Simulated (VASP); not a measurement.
A run of VASP 6.6.1:

Contents of POSCAR:

```
Li3Al2
1.0
    5.3575190000      0.0000000000      0.0000000000
    3.5227690962      4.0364721887      0.0000000000
    3.5227690962      1.6012497939      3.7052809377
Li Al
3 2
Direct
    0.5977897500      0.5977897500      0.5977897500
    0.4022102500      0.4022102500      0.4022102500
    0.0000000000      0.0000000000      0.0000000000
    0.1963518300      0.1963518300      0.1963518300
    0.8036481700      0.8036481700      0.8036481700
```

INCAR.step1

```
PREC = Accurate
ENCUT = 830
ISMEAR = -1
SIGMA = 0.1
LREAL = F
LASPH = T
NELM = 120
NBANDS = 16
GGA = PE
ALGO = Normal
EDIFF = 1E-5
LWAVE = T
LCHARG = F
GGA_COMPAT = F
```

Contents of INCAR.step2:

```
PREC = Accurate
ENCUT = 830
EDIFF = 1E-6
ISMEAR = -1
SIGMA = 0.1
LREAL = F
LASPH = T
NELM = 120
ALGO = Normal
ISIF = 2
LWAVE = F
LCHARG = F
METAGGA = R2SCAN
LMIXTAU = T
NBANDS = 16
ISTART = 1
GGA_COMPAT = F
```

File KPOINTS:

```
regular mesh
0
Gamma
  2 2 2
```

Potentials or basis: VASP PAW PBE potentials, release 64 (Li_sv, Al).

Command:

```console
$ cat potpaw_PBE.64/Li_sv/POTCAR potpaw_PBE.64/Al/POTCAR > POTCAR
$ cp INCAR.step1 INCAR
$ mpirun -np 1 vasp_std > vasp.out
$ cp INCAR.step2 INCAR
$ mpirun -np 1 vasp_std > vasp.out
```

Hardware: 1 thread of Intel Xeon 8481C, on a shared host.

How long does it take, and how much memory?

Run time: 2.5 min on 1 thread of Intel Xeon 8481C, on a shared host, peak memory 0.38 GiB. Counts: k points 4.
